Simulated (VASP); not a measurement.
# TiAl (P-6m2) in VASP: a series of runs

Runs on TiAl. Level: r2SCAN. Tasks: single point.

Program: VASP 6.6.1. These are calculated values, not measurements. Logs are shortened: lines on timing, memory, paths and dates and some standing lists are left out, and cuts for length are marked.

## 1. The cell of the first run

The structure is hexagonal, space group P-6m2 (No. 187). Conventional cell: a = 2.948 Å, b = 2.948 Å, c = 4.425 Å, α = 90.00°, β = 90.00°, γ = 120.00°. Within 3.7 Å of Ti (site symmetry -6m2) lie 6 Al at 2.79 Å and 6 Ti at 2.95 Å. Al (site symmetry -6m2) has 6 Ti at 2.79 Å and 6 Al at 2.95 Å within 3.7 Å.

## 2. Single point, r2SCAN

Input file POSCAR:

```
TiAl
1.0
    2.9480723564      0.0000000000      0.0000000000
   -1.4740361782      2.5531055528      0.0000000000
    0.0000000000      0.0000000000      4.4251344905
Ti Al
1 1
Direct
    0.0000000000      0.0000000000      0.0000000000
    0.3333333333      0.6666666667      0.5000000000
```

Input file INCAR.step1:

```
PREC = Accurate
ENCUT = 520
ISMEAR = 0
SIGMA = 0.15
LREAL = F
LASPH = T
NELM = 80
NBANDS = 14
GGA = PE
ALGO = Normal
EDIFF = 1E-4
LWAVE = T
LCHARG = F
```

Input file INCAR.step2:

```
PREC = Accurate
ENCUT = 520
EDIFF = 1E-6
ISMEAR = 0
SIGMA = 0.15
LREAL = F
LASPH = T
NELM = 80
ALGO = Normal
ISIF = 2
LWAVE = F
LCHARG = T
METAGGA = R2SCAN
LMIXTAU = T
LELF = T
LVHAR = T
NBANDS = 14
ISTART = 1
```

Input file KPOINTS:

```
Automatic mesh
0
Gamma
  24 24 12
```

Potentials or basis: VASP PAW PBE potentials, release 64 (Ti_sv, Al).

On the command line:

```sh
> cat potpaw_PBE.64/Ti_sv/POTCAR potpaw_PBE.64/Al/POTCAR > POTCAR
> cp INCAR.step1 INCAR
> mpirun -np 1 vasp_std > vasp.out
> cp INCAR.step2 INCAR
> mpirun -np 1 vasp_std > vasp.out
```

OUTCAR:

```text
PREC = Accurate
   ENCUT = 520
   EDIFF = 1E-6
   ISMEAR = 0
   LREAL = F
   LASPH = T
   NELM = 80
   ISIF = 2
   METAGGA = R2SCAN
   ISTART = 1

 ion  position               nearest neighbor table
   1  0.000  0.000  0.000-   2 2.79   2 2.79   2 2.79   2 2.79   2 2.79   2 2.79
   2  0.333  0.667  0.500-   1 2.79   1 2.79   1 2.79   1 2.79   1 2.79   1 2.79

  LATTYP: Found a hexagonal cell.
 ALAT       =     2.9480723564
 C/A-ratio  =     1.5010264185

  Lattice vectors:

 A1 = (   2.9480723564,   0.0000000000,   0.0000000000)
 A2 = (  -1.4740361782,   2.5531055528,   0.0000000000)
 A3 = (   0.0000000000,   0.0000000000,   4.4251344905)

Analysis of symmetry for initial positions (statically):
=====================================================================
 Subroutine PRICEL returns:
 Original cell was already a primitive cell.

 Routine SETGRP: Setting up the symmetry group for a
 hexagonal supercell.

 Subroutine GETGRP returns: Found 12 space group operations
 (whereof 12 operations were pure point group operations)
 out of a pool of 24 trial point group operations.

The static configuration has the point symmetry D_3h.

Analysis of symmetry for dynamics (positions and initial velocities):
=====================================================================
 Subroutine PRICEL returns:
 Original cell was already a primitive cell.

 Routine SETGRP: Setting up the symmetry group for a
 hexagonal supercell.

 Subroutine GETGRP returns: Found 12 space group operations
 (whereof 12 operations were pure point group operations)
 out of a pool of 24 trial point group operations.

The dynamic configuration has the point symmetry D_3h.

 Subroutine INISYM returns: Found 12 space group operations
 (whereof 12 operations are pure point group operations),
 and found     1 'primitive' translations

----------------------------------------------------------------------------------------

                                     Primitive cell

  volume of cell :      33.3068

  direct lattice vectors                    reciprocal lattice vectors
     2.948072356  0.000000000  0.000000000     0.339204700  0.195839925  0.000000000
    -1.474036178  2.553105553  0.000000000     0.000000000  0.391679850  0.000000000
     0.000000000  0.000000000  4.425134490     0.000000000  0.000000000  0.225981832

  length of vectors
     2.948072356  2.948072356  4.425134490     0.391679850  0.391679850  0.225981832

  position of ions in fractional coordinates (direct lattice)
     0.000000000  0.000000000  0.000000000
     0.333333333  0.666666667  0.500000000

  ion indices of the primitive-cell ions
   primitive index   ion index
                 1           1
                 2           2

----------------------------------------------------------------------------------------

 KPOINTS: Automatic mesh

Automatic generation of k-mesh.
 Grid dimensions read from file:
 generate k-points for:   24   24   12

 Generating k-lattice:

  Cartesian coordinates                     Fractional coordinates (reciprocal lattice)
     0.014133529  0.008159997  0.000000000     0.041666667 -0.000000000  0.000000000
     0.000000000  0.016319994  0.000000000     0.000000000  0.041666667  0.000000000
     0.000000000  0.000000000  0.018831819     0.000000000  0.000000000  0.083333333

  Length of vectors
     0.016319994  0.016319994  0.018831819

  Shift w.r.t. Gamma in fractional coordinates (k-lattice)
     0.000000000  0.000000000  0.000000000

 Subroutine IBZKPT returns following result:
 ===========================================

 Found    427 irreducible k-points:

 Following reciprocal coordinates:
            Coordinates               Weight
  0.000000  0.000000  0.000000      1.000000
  0.041667  0.000000  0.000000      6.000000
  0.083333 -0.000000  0.000000      6.000000
  0.125000  0.000000  0.000000      6.000000
  0.166667  0.000000  0.000000      6.000000
  0.208333  0.000000  0.000000      6.000000
[... 16 lines left out ...]
  0.416667  0.041667  0.000000     12.000000
  0.458333  0.041667  0.000000     12.000000
 [... further k-points ...]
   k-points           NKPTS =    427   k-points in BZ     NKDIM =    427   number of bands    NBANDS=     14
   number of dos      NEDOS =    301   number of ions     NIONS =      2
   total plane-waves  NPLWV =  20736
   dimension x,y,z NGX =    24 NGY =   24 NGZ =   36
   dimension x,y,z NGXF=    48 NGYF=   48 NGZF=   72
   ions per type =               1   1
   NGX,Y,Z   is equivalent  to a cutoff of  13.53, 13.53, 13.52 a.u.
   NGXF,Y,Z  is equivalent  to a cutoff of  27.07, 27.07, 27.05 a.u.
 SYSTEM =  unknown system
   PREC   = accura    normal or accurate (medium, high low for compatibility)
   ISTART =      1    job   : 0-new  1-cont  2-samecut
   ICHARG =      0    charge: 1-file 2-atom 10-const
   ISPIN  =      1    spin polarized calculation?
   LNONCOLLINEAR =      F non collinear calculations
   LSORBIT =      F    spin-orbit coupling
   LASPH  =      T    aspherical Exc in radial PAW
   ENCUT  =  520.0 eV  38.22 Ry    6.18 a.u.   5.48  5.48  8.23*2*pi/ulx,y,z
   NELM   =     80;   NELMIN=  2; NELMDL=  0     # of ELM steps
   EDIFF  = 0.1E-05   stopping-criterion for ELM
   LREAL  =      F    real-space projection
   EDIFFG = 0.1E-04   stopping-criterion for IOM
   NSW    =      0    number of steps for IOM
   IBRION =     -1    ionic relax: 0-MD 1-quasi-New 2-CG
   NFREE  =      0    steps in history (QN), initial steepest desc. (CG)
   ISIF   =      2    stress and relaxation
   ISYM   =      2    0-nonsym 1-usesym 2-fastsym
   POTIM  = 0.5000    time-step for ionic-motion
   TEBEG  =    0.0;   TEEND  =   0.0 temperature during run
   PSTRESS=    0.0 pullay stress
   NELECT =      15.0000    total number of electrons
   NUPDOWN=      -1.0000    fix difference up-down
   EMIN   =  10.00;   EMAX   =-10.00  energy-range for DOS
   EFERMI =   0.00;   METHOD = LEGACY
   ISMEAR =     0;   SIGMA  =   0.15  broadening in eV -4-tet -1-fermi 0-gaus
   EFERMI_NEDOS =   21; number of points for ismear=-14 and -15
   IALGO  =     38    algorithm
   IMIX   =      4    mixing-type and parameters
     AMIX     =   0.40;   BMIX     =  1.00
     AMIX_MAG =   1.60;   BMIX_MAG =  1.00
  volume/ion in A,a.u.               =      16.65       112.38
  Fermi-wavevector in a.u.,A,eV,Ry     =   1.254857  2.371335 21.424622  1.574665
  Thomas-Fermi vector in A             =   2.388641
   LORBIT       =      0    0 simple, 1 ext, 2 COOP (PROOUT), +10 PAW based schemes
   METAGGA = R2SCAN    functional components
   LHFCALC =     F    Hartree Fock is set to
   AEXX    =    0.0000 exact exchange contribution
   IVDW    =     0    specifies the selected vdW correction
   LEPSILON=     F    determine dielectric tensor
   LRPA    =     F    only Hartree local field effects (RPA)
 non-spin polarized calculation
 Gauss-broadening in eV      SIGMA  =   0.15
  energy-cutoff  :      520.00
  volume of cell :       33.31
 maximum number of plane-waves:       929
 NGX is ok and might be reduce to    24

 number of electron      14.9999997 magnetization

 Free energy of the ion-electron system (eV)
  ---------------------------------------------------
  ext. energy  EPLUGINS =         0.00000000
  ---------------------------------------------------
  free energy    TOTEN  =       -20.19957303 eV

  energy without entropy =      -20.17173338  energy(sigma->0) =      -20.18565321

 E-fermi :   7.7824     XC(G=0): -11.7507

 val. band max:        7.7793292409   @ k =   0.2500   0.1667   0.3333
 cond. band min:       7.7825116974   @ k =   0.2083   0.1667   0.2500
 fundamental gap:      0.0031824565
 Fermi energy:         7.7824305521

 k-point     1 :       0.0000    0.0000    0.0000
  band No.  band energies     occupation
      1     -51.1343      2.00000
      2     -26.4256      2.00000
      3     -26.0455      2.00000
      4     -26.0455      2.00000
      5      -1.5073      2.00000
      6       5.6921      2.00000
      7       6.4437      2.00000
      8       9.1305      0.00000
      9       9.1305      0.00000
     10      10.5456      0.00000
     11      10.5457      0.00000
     12      12.9851      0.00000
     13      20.5304      0.00000
     14      20.5304      0.00000

 k-point     2 :       0.0417    0.0000    0.0000
  band No.  band energies     occupation
      1     -51.1330      2.00000
      2     -26.4243      2.00000
      3     -26.0536      2.00000
      4     -26.0473      2.00000
      5      -1.4638      2.00000
      6       5.7339      2.00000
      7       6.4401      2.00000
      8       9.0858      0.00000
      9       9.1637      0.00000
     10      10.5336      0.00000
     11      10.5700      0.00000
     12      12.9906      0.00000
     13      19.7630      0.00000
     14      20.0672      0.00000

 k-point     3 :       0.0833   -0.0000    0.0000
  band No.  band energies     occupation
      1     -51.1294      2.00000
      2     -26.4205      2.00000
      3     -26.0776      2.00000
      4     -26.0527      2.00000
      5      -1.3335      2.00000
      6       5.8564      2.00000
      7       6.4302      2.00000
      8       8.9574      0.00000
      9       9.2621      0.00000
     10      10.4983      0.00000
     11      10.6422      0.00000
     12      13.0058      0.00000
     13      18.4646      0.00000
     14      19.3690      0.00000
[... 324 lines left out ...]
 k-point    23 :       0.4167    0.0417    0.0000
  band No.  band energies     occupation
      1     -51.0643      2.00000
      2     -26.4934      2.00000
      3     -26.3519      2.00000
      4     -26.1539      2.00000
      5       2.9150      2.00000
      6       5.4529      2.00000
      7       6.3511      2.00000
      8       6.9901      2.00000
      9       9.8225      0.00000
     10      11.4349      0.00000
     11      12.0986      0.00000
     12      12.5019      0.00000
     13      13.8361      0.00000
     14      15.1575      0.00000

 k-point    24 :       0.4583    0.0417    0.0000
  band No.  band energies     occupation
      1     -51.0619      2.00000
      2     -26.5085      2.00000
      3     -26.3493      2.00000
      4     -26.1576      2.00000
      5       3.6016      2.00000
      6       4.7623      2.00000
      7       6.3517      2.00000
      8       6.9293      2.00000
      9       9.7977      0.00000
     10      11.5666      0.00000
     11      12.1800      0.00000
     12      12.6174      0.00000
     13      13.9028      0.00000
     14      15.0649      0.00000

 [... further k-points ...]

------------------------ aborting loop because EDIFF is reached ----------------------------------------

  FORCE on cell =-STRESS in cart. coord.  units (eV):
  Direction    XX          YY          ZZ          XY          YZ          ZX
  --------------------------------------------------------------------------------------
  -------------------------------------------------------------------------------------
  Total       -0.5693604     -0.5693604      1.4095079      0.0000000     -0.0000000      0.0000000
  in kB      -27.3882630    -27.3882630     67.8023438      0.0000000     -0.0000000      0.0000000
  external PRESSURE =       4.3419393 kB  Pullay stress =       0.0000000 kB

 VOLUME and BASIS-vectors are now :
 -----------------------------------------------------------------------------
  energy-cutoff  :      520.00
  volume of cell :       33.31
      direct lattice vectors                 reciprocal lattice vectors
     2.948072356  0.000000000  0.000000000     0.339204700  0.195839925  0.000000000
    -1.474036178  2.553105553  0.000000000     0.000000000  0.391679850  0.000000000
     0.000000000  0.000000000  4.425134490     0.000000000  0.000000000  0.225981832

 POSITION                                       TOTAL-FORCE (eV/Angst)
 -----------------------------------------------------------------------------------
      0.00000      0.00000      0.00000         0.000000      0.000000      0.000000
     -0.00000      1.70207      2.21257        -0.000000      0.000000      0.000000
 -----------------------------------------------------------------------------------
    total drift:                               -0.000002      0.000001      0.000000

  FREE ENERGIE OF THE ION-ELECTRON SYSTEM (eV)
  ---------------------------------------------------
  free  energy   TOTEN  =       -20.1995730346 eV

  energy  without entropy=      -20.1717333832  energy(sigma->0) =      -20.18565321
```

Run time: 13 min. Hardware: 1 thread of Intel Xeon 8259CL, shared host; peak memory 0.34 GiB.

What came out:

| Property | Result |
| --- | --- |
| Free energy | -20.1996 eV |
| Pressure | 0.4 GPa |
| Band gap on the k mesh | zero (an odd number of electrons rules out a gap without spin polarisation) |

Caveat: the stress differs along the axes, from -3 to 7 GPa; the PAW data sets were made with another functional, which shifts forces and pressure a little.

[end of part 1 of 2]
